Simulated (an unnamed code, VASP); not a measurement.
# KCdCO3F: VASP beside the unnamed code

```
K Cd C O F
1.0
     5.04193    0.00000    0.00000
    -2.52096    4.36644    0.00000
     0.00000    0.00000    4.42406
K Cd C O F
1 1 1 3 1
Direct
  0.00000 0.00000 0.00000
  0.66667 0.33333 0.50000
  0.33333 0.66667 0.50000
  0.18641 0.37283 0.50000
  0.18641 0.81359 0.50000
  0.62717 0.81359 0.50000
  0.66667 0.33333 0.00000
```

Alike in both runs: task single point; functional PBE; k mesh 6 × 6 × 6; occupations fermi-dirac, width 0.02 eV; no spin polarisation.

|  | VASP | unnamed code |
| --- | --- | --- |
| version | VASP 6.6.1 | unnamed code |
| potentials or method | VASP PAW PBE potentials, release 64 (K_sv, Cd, C, O, F) | plane waves, PAW |
| plane-wave cutoff (eV) | 520 | 420 |
| valence electrons in the cell | 50 | 58 |

VASP gave:

- gap on the k mesh at the Fermi level (eV): 2.00
- pressure (GPa): 4.9
- traceless stress, the component that is largest in VASP (GPa): -1.49
- rms of the force components (eV/Å): 0.274

What did the unnamed code give for the same quantities?

gap on the k mesh at the Fermi level (eV): 2.03; pressure (GPa): 4.1; traceless stress, the component that is largest in VASP (GPa): -1.07; rms of the force components (eV/Å): 0.172.

Atom by atom the forces differ by 0.102 eV/Å (rms over components). VASP's potentials hold 50 valence electrons a cell and the unnamed code's 58, so a difference there can come from the potentials and not from the codes.

Time and hardware:

|  | VASP | unnamed code |
| --- | --- | --- |
| wall time | not given | 8.9 s |
| run on | 1 core | 2 threads |
| processor | virtual AMD Turin | AMD EPYC 7R13 (Zen 3) |
| launch command | `mpirun -np 1 vasp_std > vasp.out` | `dft run input.yaml --threads 2 --pin off --max-ram 29491MiB --backend cpu --events-out ev --progress --plain --runs-dir out` |

Each run was timed once on a host shared with other jobs, which can slow it. A run may also have computed things that aren't shown. The unnamed code was a development build. These times show the scale of the cost.
